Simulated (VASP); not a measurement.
Input of a VASP 6.6.1 run:

The input POSCAR:

```
LiCeBr2Cl6
1.0
    0.0000000000      5.1292900000      5.1292900000
    5.1292900000      0.0000000000      5.1292900000
    5.1292900000      5.1292900000      0.0000000000
Ce Cl Li Br
1 6 1 2
Direct
    0.0000000000      0.0000000000      0.0000000000
    0.7495400000      0.2504600000      0.2504600000
    0.2504600000      0.7495400000      0.2504600000
    0.2504600000      0.7495400000      0.7495400000
    0.7495400000      0.2504600000      0.7495400000
    0.2504600000      0.2504600000      0.7495400000
    0.7495400000      0.7495400000      0.2504600000
    0.5000000000      0.5000000000      0.5000000000
    0.2500000000      0.2500000000      0.2500000000
    0.7500000000      0.7500000000      0.7500000000
```

Contents of INCAR.step1:

```
SYSTEM = LiCeBr2Cl6
PREC = Accurate
ENCUT = 520
ISMEAR = -1
SIGMA = 0.0128
LREAL = .FALSE.
LASPH = .TRUE.
NELM = 80
NBANDS = 46
GGA = PE
ALGO = Normal
EDIFF = 1E-4
LWAVE = .TRUE.
LCHARG = .FALSE.
```

File INCAR.step2:

```
SYSTEM = LiCeBr2Cl6
PREC = Accurate
ENCUT = 520
EDIFF = 1E-7
ISMEAR = -1
SIGMA = 0.0128
LREAL = .FALSE.
LASPH = .TRUE.
NELM = 80
ALGO = Normal
ISIF = 2
LWAVE = .FALSE.
LCHARG = .FALSE.
METAGGA = R2SCAN
LMIXTAU = .TRUE.
NBANDS = 46
ISTART = 1
```

The input KPOINTS:

```
regular mesh
0
G
  3 3 3
  0 0 0
```

Potentials or basis: VASP PAW PBE potentials, release 64 (Ce, Cl, Li_sv, Br).

Launch:

```sh
$ cat potpaw_PBE.64/Ce/POTCAR potpaw_PBE.64/Cl/POTCAR potpaw_PBE.64/Li_sv/POTCAR potpaw_PBE.64/Br/POTCAR > POTCAR
$ cp INCAR.step1 INCAR
$ mpirun -np 1 vasp_std > vasp.out
$ cp INCAR.step2 INCAR
$ mpirun -np 1 vasp_std > vasp.out
```

(1) What does it give for the largest force?

(2) What does it give for the band gap on the k mesh?

## Answers

(1) 0.619 eV/Å.

(2) zero (an odd number of electrons rules out a gap without spin polarisation).

Caveat: the PAW data sets were made with another functional, which shifts forces and pressure a little; spin-orbit coupling is left out, which moves the levels of the heavy elements; an odd number of electrons without spin polarisation forces a metal; a magnetic or distorted state may lie lower; the run has no spin polarisation; semilocal functionals describe open f shells poorly, which spoils levels, moments and volumes.

Run time: the r2SCAN single point behind this (10 atoms in its input) needed 21 min of wall time on one MPI rank of AMD EPYC 7R13. The host was shared with other jobs, which can slow a run.
